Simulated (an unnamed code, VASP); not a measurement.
**One calculation of Hf2Pd2Se2Br2O3, two programs**

INCAR

```
ALGO = Fast
EDIFF = 1E-6
EDIFFG = -0.02
ENCUT = 600
GGA = PE
IBRION = 2
ISIF = 3
ISMEAR = -1
LASPH = T
LCHARG = F
LREAL = F
LWAVE = F
NELM = 80
NSW = 80
PREC = Accurate
SIGMA = 0.05
```

KPOINTS

```
k-points
0
Gamma
  4 4 2
```

The input POSCAR:

```
Hf2Pd2Se2Br2O3
1.0
    5.7589900000      0.0000000000      0.0000000000
   -2.8794900000      4.9874300000      0.0000000000
    0.0000000000      0.0000000000      8.5254700000
Hf Pd Se Br O
2 2 2 2 3
Direct
    0.3333300000      0.6666700000      0.5420100000
    0.6666700000      0.3333300000      0.5420100000
    0.3333300000      0.6666700000      0.1288000000
    0.6666700000      0.3333300000      0.1288000000
    0.3333300000      0.6666700000      0.8557200000
    0.6666700000      0.3333300000      0.8557200000
    0.0000000000      0.0000000000      0.1389500000
    0.0000000000      0.0000000000      0.6538400000
    0.5000000000      0.0000000000      0.4296300000
    0.0000000000      0.5000000000      0.4296300000
    0.5000000000      0.5000000000      0.4296300000
```

The input input.yaml:

```yaml
crystal:
  lattice:
    - [5.75899, 0.0, 0.0]
    - [-2.87949, 4.98743, 0.0]
    - [0.0, 0.0, 8.52547]
  atoms:
    - { symbol: Hf, position: [0.33333, 0.66667, 0.54201] }
    - { symbol: Hf, position: [0.66667, 0.33333, 0.54201] }
    - { symbol: Pd, position: [0.33333, 0.66667, 0.1288] }
    - { symbol: Pd, position: [0.66667, 0.33333, 0.1288] }
    - { symbol: Se, position: [0.33333, 0.66667, 0.85572] }
    - { symbol: Se, position: [0.66667, 0.33333, 0.85572] }
    - { symbol: Br, position: [0.0, 0.0, 0.13895] }
    - { symbol: Br, position: [0.0, 0.0, 0.65384] }
    - { symbol: O, position: [0.5, 0.0, 0.42963] }
    - { symbol: O, position: [0.0, 0.5, 0.42963] }
    - { symbol: O, position: [0.5, 0.5, 0.42963] }
kpoints:
  mp_grid: { grid: [4, 4, 2] }
scf:
  occupations: { method: fermi_dirac, width: 0.05 }
hamiltonian:
  xc: pbe
  pseudopotentials: { kind: all_electron, datasets: crystal }
output:
  forces: true
  stress: true
relax:
  f_tol: 0.02
  max_steps: 60
  cell: {}
```

Alike in both runs: task relaxation of cell and atoms; functional PBE; k mesh 4 × 4 × 2; occupations fermi-dirac, width 0.05 eV; no spin polarisation.

```csv
,VASP,unnamed code
version,VASP 6.6.1,unnamed code
potentials or method,"VASP PAW PBE potentials, release 64 (Hf_pv, Pd, Se, Br, O), cutoff 600 eV",all-electron PAW datasets made for the crystal
```

The unnamed code gave:

| Item | Value |
| --- | --- |
| gap on the k mesh at the Fermi level, each at its own relaxed structure (eV) | none |
| relaxed volume (Å³/atom) | 22.20 |
| relaxed length of the cell vector where the two differ most in proportion (Å) | 8.492 |

Q: Which values does VASP return?

A: gap on the k mesh at the Fermi level, each at its own relaxed structure (eV): none; relaxed volume (Å³/atom): 22.04; relaxed length of the cell vector where the two differ most in proportion (Å): 8.456.

A gap of «none» marks a metal or a gap that the smearing closes. The unnamed code ran all-electron here, and VASP with PAW potentials.

The k mesh is coarse, so the values compare programs but aren't converged. Spin-orbit coupling is off throughout. Noted on the unnamed code's run: the k mesh is thin for a metal, which can move the energy by tens of meV per atom.

Time and hardware:

|  | VASP | unnamed code |
| --- | --- | --- |
| wall time | not given | 47 s |
| run on | 1 core | 8 threads |
| processor | virtual AMD Turin | Intel Xeon 6975P-C (Granite Rapids) |
| launch command | `mpirun -np 1 vasp_std > vasp.out` | `dft run input.yaml --threads 8 --pin off --max-ram 24576MiB --backend cpu --events-out ev --progress --plain --runs-dir out` |

Each run was timed once on a shared host, so it is rough. The unnamed code's time covers its whole relaxation, of 5 steps. The unnamed code was a development build. These times show the scale of the cost.
